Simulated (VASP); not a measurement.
The system is HgTe.

```xyz
2
Lattice="0.0000 3.2145 3.2145 3.2145 0.0000 3.2145 3.2145 3.2145 0.0000" Properties=species:S:1:pos:R:3 pbc="T T T"
Hg    0.0000    0.0000    0.0000
Te    4.8217    4.8217    4.8217
```

| Item | Value |
| --- | --- |
| Program | VASP 6.6.1 |
| Task | relaxation of cell and atoms |
| Functional | PBEsol |
| Potentials or basis | VASP PAW PBE potentials, release 64 (Hg, Te) |
| Cutoff | 500 eV |
| k mesh | 10 × 10 × 10 |
| Occupations | fermi-dirac, width 0.1 eV |
| Spin | no spin polarisation |

At the start: pressure 1.9 GPa; volume 33.22 Å³/atom.

**Question.** How do energy, volume and symmetry change on relaxing?

**Answer.** Over 3 steps the energy falls by 7.6 meV/atom and the volume is 34.58 Å³/atom (+4.1 %); space group F-43m (No. 216, to 0.1 Å) before and after.

The path:
| step | energy change (eV) | largest force (eV/Å) | pressure (GPa) | volume (Å³) |
| --- | --- | --- | --- | --- |
| 1 | 0.0000 | 0.0000 | 1.87 | 66.43 |
| 2 | -0.0132 | 0.0000 | -0.61 | 70.22 |
| 3 | -0.0153 | 0.0000 | 0.00 | 69.16 |

Final structure:
```
CELL_PARAMETERS angstrom
0.00000 3.25786 3.25786
3.25786 0.00000 3.25786
3.25786 3.25786 0.00000
ATOMIC_POSITIONS crystal
Hg 0.00000 0.00000 0.00000
Te 0.75000 0.75000 0.75000
```

Caveat: the PAW data sets were made with another functional, which shifts forces and pressure a little.

The PBEsol cell relaxation behind this (2 atoms in its input) needed 1.8 min of wall time on one MPI rank of Intel Xeon 8481C. Command: `mpirun -np 1 vasp_std > vasp.out`. The host was shared with other jobs, which can slow a run.
